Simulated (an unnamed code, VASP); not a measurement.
Ti in VASP and in the unnamed code

```xyz
1
Lattice="0.0000 2.1065 1.9524 2.1065 0.0000 1.9524 2.1065 2.1065 0.0000" Properties=species:S:1:pos:R:3 pbc="T T T"
Ti    0.0000    0.0000    0.0000
```

Change from the starting cell: strain +0.025 along x and y, -0.050 along z, atoms carried along.

Alike in both runs: task single point; functional r2SCAN; k mesh 26 × 26 × 26; occupations gaussian, width 0.15 eV; no spin polarisation.

|  | VASP | unnamed code |
| --- | --- | --- |
| version | VASP 6.6.1 | unnamed code |
| potentials or method | VASP PAW PBE potentials, release 64 (Ti_sv) | scalar-relativistic, plane waves, PAW |
| plane-wave cutoff (eV) | 520 | 500 |
| valence electrons in the cell | 12 | 12 |

|  | VASP | unnamed code | unnamed code less VASP |
| --- | --- | --- | --- |
| gap on the k mesh at the Fermi level (eV) | none | none | - |
| pressure (GPa) | 0.6 | 0.2 | -0.41 |
| traceless stress, the component that is largest in VASP (GPa) | 1.60 | 1.60 | -0.005 |

VASP's potentials were made for PBE, not for r2SCAN. A gap of «none» marks a metal or a gap that the smearing closes.

How long it took:

- unnamed code: 6.7 s of wall time on 2 threads of an Intel Xeon 6975P-C (Granite Rapids), started by `dft run input.yaml --threads 2 --pin off --max-ram 5120MiB --backend cpu --events-out ev --progress --plain --runs-dir out`.

Each time is that of a single run on a host shared with other jobs, which can slow it. A time includes anything else that the run computed. The unnamed code was a development build.
